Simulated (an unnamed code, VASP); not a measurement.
HfO2: VASP beside the unnamed code

```
Hf O
1.0
    -2.54881   -2.54881    0.00000
     2.54881   -2.54881    0.00000
    -1.69903    0.00000   10.19522
Hf O
4 8
Direct
  0.43751 0.56249 0.18750
  0.85418 0.14582 0.43750
  0.27086 0.72914 0.68750
  0.68753 0.31247 0.93750
  0.47917 0.02083 0.06250
  0.89584 0.60416 0.31250
  0.31252 0.18748 0.56250
  0.72919 0.77081 0.81250
  0.39584 0.10416 0.31250
  0.81252 0.68748 0.56250
  0.22919 0.27081 0.81250
  0.97917 0.52083 0.06250
```

Alike in both runs: task single point; functional PBE; k mesh 6 × 6 × 3; occupations gaussian, width 0.05 eV; no spin polarisation.

|  | VASP | unnamed code |
| --- | --- | --- |
| version | VASP 6.6.1 | unnamed code |
| potentials or method | VASP PAW PBE potentials, release 64 (Hf_pv, O) | scalar-relativistic, plane waves, PAW |
| plane-wave cutoff (eV) | 520 | 420 |
| valence electrons in the cell | 88 | 152 |

|  | VASP | unnamed code | unnamed code less VASP |
| --- | --- | --- | --- |
| gap on the k mesh at the Fermi level (eV) | 1.48 | 1.52 | +0.044 |
| least direct gap on the mesh (eV) | 2.01 | 2.05 | +0.041 |
| pressure (GPa) | 6.7 | 10.1 | +3.40 |
| traceless stress, the component that is largest in VASP (GPa) | 8.06 | 8.14 | +0.081 |
| rms of the force components (eV/Å) | 2.102 | 2.106 | +0.0037 |

Atom by atom the forces differ by 0.024 eV/Å (rms over components). With one functional, cell and mesh, what is left measures potentials, basis and numerics. VASP's potentials hold 88 valence electrons a cell and the unnamed code's 152, so a difference there can come from the potentials and not from the codes.

Neither program's run includes spin-orbit coupling.

Time and hardware:

|  | VASP | unnamed code |
| --- | --- | --- |
| wall time | not given | 17 s |
| run on | 1 core | 2 threads |
| processor | Intel Xeon Platinum 8488C (Sapphire Rapids) | Intel Xeon Platinum 8375C (Ice Lake) |
| launch command | `mpirun -np 1 vasp_std > vasp.out` | `dft run input.yaml --threads 2 --pin off --max-ram 5120MiB --backend cpu --events-out ev --progress --plain --runs-dir out` |

Each run was timed once on a host shared with other jobs, which can slow it. A time includes anything else that the run computed. The unnamed code was a development build.
